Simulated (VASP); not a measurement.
The system is BP2.

```
CELL_PARAMETERS angstrom
3.13206 0.00000 0.00000
0.00000 3.74251 0.00000
-0.62956 0.00000 4.58217
ATOMIC_POSITIONS crystal
B 0.50000 0.29296 0.00000
P 0.66418 0.88278 0.33400
P 0.33582 0.88278 0.66600
```

The cell was generated, and may not be a known phase.

```yaml
Program: VASP 6.6.1
Task: relaxation of cell and atoms
Functional: PBE
Potentials_or_basis: VASP PAW PBE potentials, release 64 (B, P)
Cutoff: 500 eV
k_mesh: 6 × 5 × 4
Occupations: gaussian, width 0.2 eV
Spin: no spin polarisation
```

At the start: pressure -5.8 GPa; volume 17.90 Å³/atom.

How do energy, volume and symmetry change on relaxing?

Over 15 steps the energy falls by 687.3 meV/atom and the volume is 14.04 Å³/atom (-21.6 %); space group P2 (No. 3, to 0.1 Å) before, P2/m (No. 10, to 0.1 Å).

Step by step:
| step | energy change (eV) | largest force (eV/Å) | pressure (GPa) | volume (Å³) |
| --- | --- | --- | --- | --- |
| 1 | 0.0000 | 4.4083 | -5.79 | 53.71 |
| 2 | -1.0502 | 1.5340 | -5.27 | 48.16 |
| 3 | -1.1129 | 1.0400 | -10.26 | 49.86 |
| 4 | -1.3981 | 3.5032 | 9.83 | 41.92 |
| 5 | -1.4797 | 2.3192 | 1.56 | 44.10 |
| 6 | -1.8582 | 1.9033 | 6.23 | 40.98 |
| 7 | -1.8593 | 1.7870 | 7.26 | 40.65 |
| 8 | -2.0134 | 0.6629 | -2.31 | 43.12 |
| 9 | -2.0203 | 0.6196 | -1.03 | 42.64 |
| 10 | -2.0512 | 0.1702 | -0.06 | 42.36 |
| 11 | -2.0516 | 0.1583 | 0.11 | 42.32 |
| 12 | -2.0572 | 0.1480 | -0.13 | 42.33 |
| 13 | -2.0579 | 0.1673 | -0.24 | 42.33 |
| 14 | -2.0611 | 0.0944 | -0.01 | 42.21 |
| 15 | -2.0619 | 0.0617 | 0.17 | 42.11 |

Final structure:
```xyz
3
Lattice="3.2347 0.0000 -0.2668 0.0000 3.0877 0.0000 -1.0663 0.0000 4.3046" Properties=species:S:1:pos:R:3 pbc="T T T"
B     1.6173    1.0856   -0.1334
P     1.8185    2.6352    1.1515
P     0.3499    2.6352    2.8863
```

Caveat: the volume moved by over 15 % at a fixed basis, so the end points are rough; an odd number of electrons without spin polarisation forces a metal; a magnetic or distorted state may lie lower; the relaxation stopped at a loose force limit of 0.08 eV/Å, so its end isn't a converged minimum.

Run time: the PBE cell relaxation behind this (3 atoms in its input) took 2.1 min of wall time on one MPI rank of Intel Xeon 8481C. Command: `mpirun -np 1 vasp_std > vasp.out`. The host was shared, so the time is rough.
